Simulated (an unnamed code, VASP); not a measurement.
# KF: VASP beside the unnamed code

INCAR

```
PREC = Accurate ; ENCUT = 520
EDIFF = 1E-6 ; ISMEAR = 0
SIGMA = 0.05 ; LREAL = F
LASPH = T ; NELM = 60
ALGO = Normal ; ISIF = 2
LWAVE = F ; LCHARG = F
GGA = PE ; NBANDS = 15
```

File KPOINTS:

```
regular mesh
0
Gamma
  8 8 8
```

File POSCAR:

```
KF
1.0
    0.0000000000      2.7105354767      2.9138256375
    2.7579698475      0.0000000000      2.9138256375
    2.7579698475      2.7105354767      0.0000000000
K F
1 1
Direct
    0.0000000000      0.0000000000      0.0000000000
    0.5000000000      0.5000000000      0.5000000000
```

Input for the unnamed code:

```yaml
crystal:
  lattice:
    - [0.0, 2.7105354767, 2.9138256375]
    - [2.7579698475, 0.0, 2.9138256375]
    - [2.7579698475, 2.7105354767, 0.0]
  atoms:
    - { symbol: K, position: [0.0, 0.0, 0.0] }
    - { symbol: F, position: [0.5, 0.5, 0.5] }
basis:
  ecutwfc: 520.0
kpoints:
  mp_grid: { grid: [8, 8, 8] }
hamiltonian:
  xc: pbe
scf:
  occupations: { method: gaussian, width: 0.05 }
output:
  forces: true
  stress: true
  eigenvalues: true
  write_density: true
  write_potential: true
  elf: true
  volumetric_format: npy
```

Change from the starting cell: normal strain along x +0.0175, normal strain along z +0.0750.

Alike in both runs: task single point; functional PBE; k mesh 8 × 8 × 8; occupations gaussian, width 0.05 eV; no spin polarisation.

|  | VASP | unnamed code |
| --- | --- | --- |
| version | VASP 6.6.1 | unnamed code |
| potentials or method | VASP PAW PBE potentials, release 64 (K_sv, F) | scalar-relativistic, plane waves, PAW |
| plane-wave cutoff (eV) | 520 | 520 |
| valence electrons in the cell | 16 | 16 |

The unnamed code gave:

```
gap on the k mesh at the Fermi level (eV)                     : 5.50
least direct gap on the mesh (eV)                             : 5.50
pressure (GPa)                                                : -1.9
traceless stress, the component that is largest in VASP (GPa) : -0.91
```

Question: Which values does VASP return?

Answer: gap on the k mesh at the Fermi level (eV): 5.49; least direct gap on the mesh (eV): 5.49; pressure (GPa): -1.9; traceless stress, the component that is largest in VASP (GPa): -0.96.

With one functional, cell and mesh, what is left measures potentials, basis and numerics.

Run times:

|  | VASP | unnamed code |
| --- | --- | --- |
| wall time | not given | 2.2 s |
| run on | 1 core | 1 thread |
| processor | Intel Xeon Platinum 8259CL (Skylake/Cascade Lake) | Intel Xeon 6975P-C (Granite Rapids) |
| launch command | `mpirun -np 1 vasp_std > vasp.out` | `dft run input.yaml --threads 1 --pin off --max-ram 2048MiB --backend cpu --events-out ev --progress --plain --runs-dir out` |

Each time is that of a single run on a host shared with other jobs, which can slow it. A time includes anything else that the run computed. The unnamed code was a development build.
